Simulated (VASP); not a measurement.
Wanted: the native input for a VASP 6.6.1 run.

```
Task                   : electric field gradients
Functional             : PBE
Potentials or basis    : VASP PAW PBE potentials, release 64 (Li_sv, Te, S)
Cutoff                 : 650 eV
k mesh                 : 3 × 3 × 3
Occupations            : gaussian, width 0.01 eV
Spin                   : no spin polarisation
Dipole correction      : no
Further INCAR settings : ALGO = Normal; EDIFF = 1e-08; NBANDS = 66
```

The structure of Li16TeS7 (a cell with a defect) lies in POSCAR:

```
Li16TeS7
1.0
    0.0000000000      5.6703356858      5.6703356858
    5.6703356858      0.0000000000      5.6703356858
    5.6703356858      5.6703356858      0.0000000000
Li Te S
16 1 7
Direct
    0.3750000000      0.3750000000      0.3750000000
    0.3750000000      0.3750000000      0.8750000000
    0.3750000000      0.8750000000      0.3750000000
    0.3750000000      0.8750000000      0.8750000000
    0.8750000000      0.3750000000      0.3750000000
    0.8750000000      0.3750000000      0.8750000000
    0.8750000000      0.8750000000      0.3750000000
    0.8750000000      0.8750000000      0.8750000000
    0.1250000000      0.1250000000      0.1250000000
    0.1250000000      0.1250000000      0.6250000000
    0.1250000000      0.6250000000      0.1250000000
    0.1250000000      0.6250000000      0.6250000000
    0.6250000000      0.1250000000      0.1250000000
    0.6250000000      0.1250000000      0.6250000000
    0.6250000000      0.6250000000      0.1250000000
    0.6250000000      0.6250000000      0.6250000000
    0.0000000000      0.0000000000      0.0000000000
    0.0000000000      0.0000000000      0.5000000000
    0.0000000000      0.5000000000      0.0000000000
    0.0000000000      0.5000000000      0.5000000000
    0.5000000000      0.0000000000      0.0000000000
    0.5000000000      0.0000000000      0.5000000000
    0.5000000000      0.5000000000      0.0000000000
    0.5000000000      0.5000000000      0.5000000000
```

These files were run (other wordings do the same):

INCAR

```
SYSTEM = Li16TeS7
PREC = Accurate ; ENCUT = 650
EDIFF = 1E-8 ; ISMEAR = 0
SIGMA = 0.01 ; LREAL = .False.
LASPH = .True. ; NELM = 120
ALGO = Normal ; ISIF = 2
LWAVE = .False. ; LCHARG = .False.
GGA = PE ; LEFG = .True.
NBANDS = 66 ; GGA_COMPAT = .False.
```

KPOINTS

```
Automatic mesh
0
Gamma
  3 3 3
  0 0 0
```

Potentials or basis: VASP PAW PBE potentials, release 64 (Li_sv, Te, S).

Command:

```bash
$ cat potpaw_PBE.64/Li_sv/POTCAR potpaw_PBE.64/Te/POTCAR potpaw_PBE.64/S/POTCAR > POTCAR
$ mpirun -np 1 vasp_std > vasp.out
```

Results of the run:

| Property | Result |
| --- | --- |
| Pressure | 3.6 GPa |
| Largest force | 1.006 eV/Å |
| Band gap on the k mesh | 3.00 eV |
| Largest electric field gradient by atom | Li -0.0, +0.6 (each value once); Te +0.0; S +1.2, +0.0 (each value once) V/Å² |

Caveat: without QUAD_EFG the Cq values of the log hold for a quadrupole moment of 1 mb, not for the nuclei; spin-orbit coupling is left out, which moves the levels of the heavy elements.

Wall time 7.2 min on 1 thread of Intel Xeon 8481C, with other jobs on the host, peak memory 0.7 GiB.
